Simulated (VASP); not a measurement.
# TePb: vibrations by perturbation theory with PBE

Crystal: TePb.

```xyz
2
Lattice="0.0000 3.2845 3.2845 3.2845 0.0000 3.2845 3.2845 3.2845 0.0000" Properties=species:S:1:pos:R:3 pbc="T T T"
Te    3.2845    3.2845    3.2845
Pb    0.0000    0.0000    0.0000
```

| Property | Result |
| --- | --- |
| Program | VASP 6.6.1 |
| Task | vibrations by perturbation theory |
| Functional | PBE |
| Potentials or basis | VASP PAW PBE potentials, release 64 (Te, Pb_d) |
| Cutoff | 500 eV |
| k mesh | 8 × 8 × 8 |
| Occupations | gaussian, width 0.01 eV |
| Spin | no spin polarisation |
| Dipole correction | no |
| Further INCAR settings | ALGO = Normal; EDIFF = 1e-08; NBANDS = 17; IBRION = 8; NSW = 1 |

| Item | Value |
| --- | --- |
| Electronic dielectric tensor (diagonal) | 26.80 |
| Born charges (mean of the diagonal) | Te -5.68; Pb +5.68 e |
| Highest phonon frequency at Γ, LO-TO splitting left out | 21 cm⁻¹ |

Phonon frequencies in cm⁻¹ (negative: imaginary):
| q point | frequencies |
| --- | --- |
| (0.000, 0.000, 0.000) | 0 0 0 21 21 21 |

Electronic dielectric tensor:
```
26.80  0.00  0.00
 0.00 26.80  0.00
 0.00  0.00 26.80
```

Born effective charge tensors (e):
atom 1, Te
```
-5.68  0.00  0.00
 0.00 -5.68  0.00
 0.00  0.00 -5.68
```
atom 2, Pb
```
5.68 0.00 0.00
0.00 5.68 0.00
0.00 0.00 5.68
```

It took 9 min on 1 thread of Intel Xeon 8481C (shared host), peak memory 0.37 GiB.
